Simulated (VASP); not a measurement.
A run of VASP 6.6.1:

Contents of INCAR:

```
SYSTEM = Ga2SnO
ALGO = Normal
EDIFF = 1E-7
EDIFFG = -0.08
ENCUT = 600
GGA = PE
GGA_COMPAT = .False.
IBRION = 2
ISIF = 3
ISMEAR = 0
LASPH = .True.
LCHARG = .False.
LREAL = .False.
LWAVE = .False.
NELM = 120
NELMIN = 4
NSW = 36
PREC = Accurate
SIGMA = 0.15
```

The input KPOINTS:

```
k-points
0
Gamma
  4 4 3
  0 0 0
```

File POSCAR:

```
Ga2SnO
1.0
    3.6900000000      0.0000000000      0.0000000000
   -1.8450000000      3.1956337400      0.0000000000
    0.0000000000      0.0000000000      6.0300000000
Ga Sn O
2 1 1
Direct
    0.0000000000      0.0000000000      0.6000000000
    0.6666666700      0.3333333300      0.0000000000
    0.6666666700      0.3333333300      0.4300000000
    0.0000000000      0.0000000000      0.9200000000
```

Potentials or basis: VASP PAW PBE potentials, release 64 (Ga_d, Sn_d, O).

Run with:

```console
$ cat potpaw_PBE.64/Ga_d/POTCAR potpaw_PBE.64/Sn_d/POTCAR potpaw_PBE.64/O/POTCAR > POTCAR
$ mpirun -np 1 vasp_std > vasp.out
```

Hardware: 1 thread of Intel(R) Xeon(R) Processor (Emerald Rapids), on a shared host.

Q: How long does it take, and how much memory?

A: Run time: 8.2 min on 1 thread of Intel(R) Xeon(R) Processor (Emerald Rapids) (shared host), peak memory 0.22 GiB. Counts: scf iterations 233, k points 9, ion steps 22.
